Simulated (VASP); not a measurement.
Set up this calculation in VASP 6.6.1, as the native input.

```
Task                   : single point
Functional             : PBE
Potentials or basis    : VASP PAW PBE potentials, release 64 (Al)
Cutoff                 : 520 eV
k mesh                 : 28 × 28 × 28
Occupations            : gaussian, width 0.15 eV
Spin                   : no spin polarisation
Dipole correction      : no
Further INCAR settings : ALGO = Fast; EDIFF = 1e-06; NBANDS = 8
```

The structure of Al lies in POSCAR:

```
Al
1.0
   -1.4206597027      1.6236110887      1.6236110887
    1.6236110887     -1.4206597027      1.6236110887
    1.6236110887      1.6236110887     -1.4206597027
Al
1
Direct
    0.0000000000      0.0000000000      0.0000000000
```

This cell differs from its parent crystal: ratio of the length along [111] to the lengths across it x 1.2, volume and fractional coordinates fixed.

These files were run (other wordings do the same):

INCAR

```
PREC = Accurate ; ENCUT = 520
EDIFF = 1E-6 ; ISMEAR = 0
SIGMA = 0.15 ; LREAL = F
LASPH = T ; NELM = 100
ALGO = Fast ; ISIF = 2
LWAVE = F ; LCHARG = F
GGA = PE ; NBANDS = 8
```

KPOINTS

```
regular mesh
0
Gamma
  28 28 28
```

Potentials or basis: VASP PAW PBE potentials, release 64 (Al).

Run with:

```console
$ cat potpaw_PBE.64/Al/POTCAR > POTCAR
$ mpirun -np 1 vasp_std > vasp.out
```

Results of the run:

* Pressure: 3.0 GPa
* Band gap on the k mesh: zero (an odd number of electrons rules out a gap without spin polarisation)

Caveat: the cell stands under pressure.

Wall time 2.1 min on 1 thread of Intel(R) Xeon(R) 6975P-C (Granite Rapids), with other jobs on the host, peak memory 0.32 GiB.
